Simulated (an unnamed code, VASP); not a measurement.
## In2Bi in VASP and in the unnamed code

```
CELL_PARAMETERS angstrom
5.61230 0.00000 0.00000
-2.80615 4.86040 0.00000
0.00000 0.00000 3.30841
ATOMIC_POSITIONS crystal
In 0.66667 0.33333 0.50000
In 0.33333 0.66667 0.50000
Bi 0.00000 0.00000 0.00000
```

Alike in both runs: task electric field gradients; functional PBEsol; k mesh 7 × 7 × 10; occupations fermi-dirac, width 0.05 eV; no spin polarisation.

|  | VASP | unnamed code |
| --- | --- | --- |
| version | VASP 6.6.1 | unnamed code |
| potentials or method | VASP PAW PBE potentials, release 64 (In_d, Bi_d), cutoff 520 eV | all-electron PAW with datasets made for the crystal, scalar-relativistic |

The unnamed code gave:

- pressure (GPa): -2.8
- traceless stress, the component that is largest in VASP (GPa): 1.65
- size of Vzz on the site where it differs most (V/Å²): 138.9

Task: Which values does VASP return?

Result: Pressure (GPa): -2.8; traceless stress, the component that is largest in VASP (GPa): 1.64; size of Vzz on the site where it differs most (V/Å²): 128.6.

VASP's potentials were made for PBE, not for PBEsol. The unnamed code ran all-electron here, and VASP with PAW potentials.

Spin-orbit coupling is off throughout.
